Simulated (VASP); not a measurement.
ScZn3B2, 6 atoms in the cell. The typed cell holds 6 atoms: a = 5.356 Å, b = 5.393 Å, c = 2.995 Å, α = 90.53°, β = 90.15°, γ = 118.83°. 

```yaml
Program: VASP 6.6.1
Task: single point
Functional: r2SCAN
Potentials_or_basis: VASP PAW PBE potentials, release 64 (Sc_sv, Zn, B)
Cutoff: 520 eV
k_mesh: 4 × 4 × 6, shifted
Occupations: fermi-dirac, width 0.0991 eV
Spin: no spin polarisation
Dipole_correction: no
Further_INCAR_settings: ALGO = Normal; EDIFF = 1e-07; NBANDS = 36
```

Potentials or basis: VASP PAW PBE potentials, release 64 (Sc_sv, Zn, B).

Command:

```console
$ cat potpaw_PBE.64/Sc_sv/POTCAR potpaw_PBE.64/Zn/POTCAR potpaw_PBE.64/B/POTCAR > POTCAR
$ cp INCAR.step1 INCAR
$ mpirun -np 1 vasp_std > vasp.out
$ cp INCAR.step2 INCAR
$ mpirun -np 1 vasp_std > vasp.out
```

Hardware: 1 thread of AMD EPYC 9R45 96-Core Processor (Zen 5) (shared host).

Estimate the wall time of this run.

Run time: 6 min on 1 thread of AMD EPYC 9R45 96-Core Processor (Zen 5), with other jobs on the host, peak memory 0.25 GiB. Counts: k points 48.
